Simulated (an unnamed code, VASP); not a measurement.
# One calculation of Ta2N, two programs

INCAR

```
SYSTEM = Ta2N
PREC     = Accurate       ! precision mode
ENCUT    = 520            ! plane-wave cutoff, eV
EDIFF    = 1E-6           ! SCF threshold, eV
ISMEAR   = 0              ! smearing method
SIGMA    = 0.15           ! smearing width, eV
LREAL    = .FALSE.        ! projectors in reciprocal space
LASPH    = .TRUE.         ! aspherical terms in the spheres
NELM     = 100            ! most SCF steps
ALGO     = Normal         ! electronic algorithm
ISIF     = 2              ! what is computed and relaxed
LWAVE    = .FALSE.        ! write WAVECAR
LCHARG   = .FALSE.        ! write CHGCAR
GGA      = PE             ! functional
NBANDS   = 50             ! bands
```

File KPOINTS:

```
regular mesh
0
G
  9 9 8
  0 0 0
```

POSCAR

```
Ta2N
1.0
    5.3869773103      0.0000000000      0.0000000000
   -2.6934886551      4.6652592004      0.0000000000
    0.0000000000      0.0000000000      4.8224220882
Ta N
6 3
Direct
    0.6200274626      0.6200274626      0.7528547364
    0.0000000000      0.3799725374      0.7528547364
    0.3799725374      0.0000000000      0.7528547364
    0.3799725374      0.3799725374      0.2471452636
    0.0000000000      0.6200274626      0.2471452636
    0.6200274626      0.0000000000      0.2471452636
    0.6666666667      0.3333333333      0.5000000000
    0.3333333333      0.6666666667      0.5000000000
    0.0000000000      0.0000000000      0.0000000000
```

Input for the unnamed code:

```yaml
crystal:
  lattice:
    - [5.3869773103, 0.0, 0.0]
    - [-2.6934886551, 4.6652592004, 0.0]
    - [0.0, 0.0, 4.8224220882]
  atoms:
    - { symbol: Ta, position: [0.6200274626, 0.6200274626, 0.7528547364] }
    - { symbol: Ta, position: [0.0, 0.3799725374, 0.7528547364] }
    - { symbol: Ta, position: [0.3799725374, 0.0, 0.7528547364] }
    - { symbol: Ta, position: [0.3799725374, 0.3799725374, 0.2471452636] }
    - { symbol: Ta, position: [0.0, 0.6200274626, 0.2471452636] }
    - { symbol: Ta, position: [0.6200274626, 0.0, 0.2471452636] }
    - { symbol: "N", position: [0.6666666667, 0.3333333333, 0.5] }
    - { symbol: "N", position: [0.3333333333, 0.6666666667, 0.5] }
    - { symbol: "N", position: [0.0, 0.0, 0.0] }
basis:
  ecutwfc: 520.0
kpoints:
  mp_grid: { grid: [9, 9, 8] }
hamiltonian:
  xc: pbe
  pseudopotentials: { kind: paw, paw: { folder: soft_1 } }
scf:
  occupations: { method: gaussian, width: 0.15 }
output:
  forces: true
  stress: true
  eigenvalues: true
```

Alike in both runs: task single point; functional PBE; k mesh 9 × 9 × 8; occupations gaussian, width 0.15 eV; no spin polarisation.

|  | VASP | unnamed code |
| --- | --- | --- |
| version | VASP 6.6.1 | unnamed code |
| potentials or method | VASP PAW PBE potentials, release 64 (Ta_pv, N) | scalar-relativistic, plane waves, PAW |
| plane-wave cutoff (eV) | 520 | 520 |
| valence electrons in the cell | 81 | 93 |

|  | VASP | unnamed code | unnamed code less VASP |
| --- | --- | --- | --- |
| gap on the k mesh at the Fermi level (eV) | none | none | - |
| pressure (GPa) | 16.5 | 15.9 | -0.58 |
| traceless stress, the component that is largest in VASP (GPa) | 6.41 | 6.45 | +0.048 |
| rms of the force components (eV/Å) | 2.749 | 2.740 | -0.0091 |

Atom by atom the forces differ by 0.021 eV/Å (rms over components). A gap of «none» marks a metal or a gap that the smearing closes. With one functional, cell and mesh, what is left measures potentials, basis and numerics. VASP's potentials hold 81 valence electrons a cell and the unnamed code's 93, so a difference there can come from the potentials and not from the codes.

Spin-orbit coupling is off throughout.

Cost of the runs:

|  | unnamed code | VASP |
| --- | --- | --- |
| wall time | 7.7 s | not given |
| run on | 4 threads | 1 core |
| processor | AMD EPYC 7B13 (Zen 3) | Intel Xeon 8259CL |
| launch command | `dft run input.yaml --threads 4 --pin off --max-ram 8192MiB --backend cpu --events-out ev --progress --plain --runs-dir out` | `mpirun -np 1 vasp_std > vasp.out` |

Each time is that of a single run on a shared host, so it is rough. A run may also have computed things that aren't shown. The unnamed code was a development build. These times show the scale of the cost.
